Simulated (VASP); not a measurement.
Set up this calculation in VASP 6.6.1, as the native input.

```yaml
Task: single point
Functional: PBE
Potentials_or_basis: VASP PAW PBE potentials, release 64 (Mg, Cd, F)
Cutoff: 520 eV
k_mesh: 12 × 12 × 10
Occupations: gaussian, width 0.1 eV
Spin: no spin polarisation
Dipole_correction: no
Further_INCAR_settings: ALGO = Normal; EDIFF = 1e-06; NBANDS = 30
```

The structure of MgCdF4 lies in POSCAR:

```
MgCdF4
1.0
    5.1706237940      0.0000000000      0.0000000000
   -2.5853118970      4.4778915590      0.0000000000
    0.0000000000      0.0000000000      3.6135248601
Mg Cd F
1 1 4
Direct
    0.0000000000      0.0000000000      0.0000000000
    0.3333333333      0.6666666667      0.0000000000
    0.6666666667      0.3333333333      0.0000000000
    0.0187032946      0.5093516473      0.5000000000
    0.4906483527      0.5093516473      0.5000000000
    0.4906483527      0.9812967054      0.5000000000
```

The cell was generated, and may not be a known phase.

The input as run:

INCAR

```
SYSTEM = MgCdF4
ALGO = Normal
EDIFF = 1E-6
ENCUT = 520
GGA = PE
ISIF = 2
ISMEAR = 0
LASPH = .TRUE.
LCHARG = .FALSE.
LREAL = .FALSE.
LWAVE = .FALSE.
NBANDS = 30
NELM = 80
PREC = Accurate
SIGMA = 0.1
```

KPOINTS

```
k-points
0
G
  12 12 10
  0 0 0
```

Potentials or basis: VASP PAW PBE potentials, release 64 (Mg, Cd, F).

Run with:

```console
$ cat potpaw_PBE.64/Mg/POTCAR potpaw_PBE.64/Cd/POTCAR potpaw_PBE.64/F/POTCAR > POTCAR
$ mpirun -np 1 vasp_std > vasp.out
```

Results of the run:

| Property | Result |
| --- | --- |
| Pressure | 0.3 GPa |
| Largest force | 0.068 eV/Å |
| Band gap on the k mesh | zero (bands 21 and 22 overlap by 0.61 eV) |

Wall time 6.4 min on 1 thread of AMD EPYC (Zen 3), on a shared host, peak memory 0.36 GiB.
